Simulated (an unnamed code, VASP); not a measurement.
# Two plane-wave programs on Be2Se

```
CELL_PARAMETERS angstrom
0.00000 2.77937 2.77937
2.77937 0.00000 2.77937
2.77937 2.77937 0.00000
ATOMIC_POSITIONS crystal
Be 0.25000 0.25000 0.25000
Be 0.50000 0.50000 0.50000
Se 0.00000 0.00000 0.00000
```

Change from the starting cell: species swapped into the Cu2Se type (F-43m, No. 216).

Alike in both runs: functional PBE; k mesh 12 × 12 × 12; occupations gaussian, width 0.01 eV; no spin polarisation.

The unnamed code relaxed the structure, and its values are those at the end. VASP's run is a single point on that final structure, the one shown.

```csv
,VASP,unnamed code
version,VASP 6.6.1,unnamed code
potentials or method,"VASP PAW PBE potentials, release 64 (Be, Se)","scalar-relativistic, plane waves, PAW"
plane-wave cutoff (eV),520,420
valence electrons in the cell,10,20
```

```tsv
	VASP	unnamed code	unnamed code less VASP
gap on the k mesh at the Fermi level (eV)	none	none	-
pressure (GPa)	0.1	0.0	-0.06
```

A gap of «none» marks a metal or a gap that the smearing closes. VASP's potentials hold 10 valence electrons a cell and the unnamed code's 20, so a difference there can come from the potentials and not from the codes.

Cost of the runs:

- unnamed code: 14 s of wall time on 1 thread of an AMD EPYC 7R43 (Zen 3), started by `dft run input.yaml --threads 1 --pin off --max-ram 2560MiB --backend cpu --events-out ev --progress --plain --runs-dir out`.

Each time is that of a single run on a shared host, so it is rough. The unnamed code's time covers its whole relaxation, of 4 steps. The unnamed code was a development build.
